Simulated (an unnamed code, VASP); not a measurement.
# CuO: VASP beside the unnamed code

Contents of INCAR:

```
PREC = Accurate
ENCUT = 600
EDIFF = 1E-6
ISMEAR = -1
SIGMA = 0.1
LREAL = F
LASPH = T
NELM = 200
ALGO = Normal
ISIF = 2
LWAVE = F
LCHARG = F
ISPIN = 2
MAGMOM = 0.63 0.63 0.32 0.32
LORBIT = 11
LMAXMIX = 4
LDAU = T
LDAUTYPE = 2
LDAUL = 2 -1
LDAUU = 4 0
LDAUJ = 0 0
LDAUPRINT = 1
GGA = PE
NBANDS = 29
GGA_COMPAT = F
```

KPOINTS

```
Automatic mesh
0
Gamma
  8 8 5
```

Contents of POSCAR:

```
CuO
1.0
    2.3265000000     -1.7050000000      0.0000000000
    2.3265000000      1.7050000000      0.0000000000
   -0.8413000000      0.0000000000      5.0382400000
Cu O
2 2
Direct
    0.0000000000      0.5000000000      0.0000000000
    0.5000000000      0.0000000000      0.5000000000
    0.5840000000      0.4160000000      0.2500000000
    0.4160000000      0.5840000000      0.7500000000
```

Input for the unnamed code:

```yaml
crystal:
  lattice:
    - [2.3265, -1.705, 0.0]
    - [2.3265, 1.705, 0.0]
    - [-0.8413, 0.0, 5.03824]
  atoms:
    - { symbol: Cu, position: [0.0, 0.5, 0.0] }
    - { symbol: Cu, position: [0.5, 0.0, 0.5] }
    - { symbol: O, position: [0.584, 0.416, 0.25] }
    - { symbol: O, position: [0.416, 0.584, 0.75] }
hamiltonian:
  xc: pbe
  pseudopotentials: { kind: paw }
  hubbard: { sites: [{ species: Cu, l: d, u_eff: 4.0 }] }
basis:
  ecutwfc: 420
kpoints:
  mp_grid: { grid: [8, 8, 5] }
scf:
  occupations: { method: fermi_dirac, width: 0.1 }
  lower_state_search: "off"
output:
  forces: true
  stress: true
magnetization:
  spin_polarized: true
```

Alike in both runs: task single point; functional PBE; k mesh 8 × 8 × 5; occupations fermi-dirac, width 0.1 eV; collinear spin; Hubbard terms Cu d U = 4.0 eV.

```csv
,VASP,unnamed code
version,VASP 6.6.1,unnamed code
potentials or method,"VASP PAW PBE potentials, release 64 (Cu, O)","PAW, plane waves, scalar-relativistic"
plane-wave cutoff (eV),600,420
valence electrons in the cell,34,50
```

|  | VASP | unnamed code | unnamed code less VASP |
| --- | --- | --- | --- |
| pressure (GPa) | 7.1 | 11.0 | +3.93 |
| traceless stress, the component that is largest in VASP (GPa) | 0.35 | 0.71 | +0.354 |
| rms of the force components (eV/Å) | 0.028 | 0.035 | +0.0067 |
| net moment per atom (μB) | 0.49 | 0.45 | -0.042 |
| size of the moment on the site where the two differ most (μB) | 0.65 | 0.57 | -0.077 |

Site moments also hang on the region over which each program counts them. The programs project onto different local orbitals, so the same U acts differently, and such runs can settle in different states. Atom by atom the forces differ by 0.007 eV/Å (rms over components). VASP's potentials hold 34 valence electrons a cell and the unnamed code's 50, so a difference there can come from the potentials and not from the codes. The unnamed code's warnings: filled band counts differ across k points, no starting moments.

Run times:

|  | VASP | unnamed code |
| --- | --- | --- |
| wall time | not given | 10 s |
| run on | 1 core | 2 threads |
| processor | virtual AMD Turin | AMD EPYC 7B13 (Zen 3) |
| launch command | `mpirun -np 1 vasp_std > vasp.out` | `dft run input.yaml --threads 2 --pin off --max-ram 5120MiB --backend cpu --events-out ev --progress --plain --runs-dir out` |

Each time is that of a single run on a shared host, so it is rough. A run may also have computed things that aren't shown. The unnamed code was a development build.
